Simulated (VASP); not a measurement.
Here is a VASP 6.6.1 calculation.

File INCAR:

```
ALGO = Normal
EDIFF = 1E-6
ENCUT = 500
GGA = PS
GGA_COMPAT = F
ISIF = 2
ISMEAR = -1
LASPH = T
LCHARG = T
LELF = T
LREAL = F
LVHAR = T
LWAVE = F
NBANDS = 12
NELM = 120
PREC = Accurate
SIGMA = 0.1
```

File KPOINTS:

```
k-points
0
Gamma
  19 19 18
```

The input POSCAR:

```
Ta
1.0
    2.2734946864      0.0000000000      0.0000000000
   -1.1367473432      1.9689041538      0.0000000000
    0.0000000000      0.0000000000      2.1463444471
Ta
1
Direct
    0.0000000000      0.0000000000      0.0000000000
```

Potentials or basis: VASP PAW PBE potentials, release 64 (Ta_pv).

The run is started by

```bash
$ cat potpaw_PBE.64/Ta_pv/POTCAR > POTCAR
$ mpirun -np 1 vasp_std > vasp.out
```

Problem. Predict the pressure.

Solution. 460.5 GPa.

Problem. Estimate the band gap on the k mesh.

Solution. Zero (an odd number of electrons rules out a gap without spin polarisation).

Stress tensor (GPa, compression positive):
```
461.14   0.00   0.00
  0.00 461.14   0.00
  0.00   0.00 459.23
```

Caveat: the cell stands under pressure; the PAW data sets were made with another functional, which shifts forces and pressure a little; spin-orbit coupling is left out, which moves the levels of the heavy elements.

Time and hardware: the PBEsol single point behind this took 46 s of wall time on one MPI rank of Intel Xeon 8481C. The host was shared with other jobs, which can slow a run.
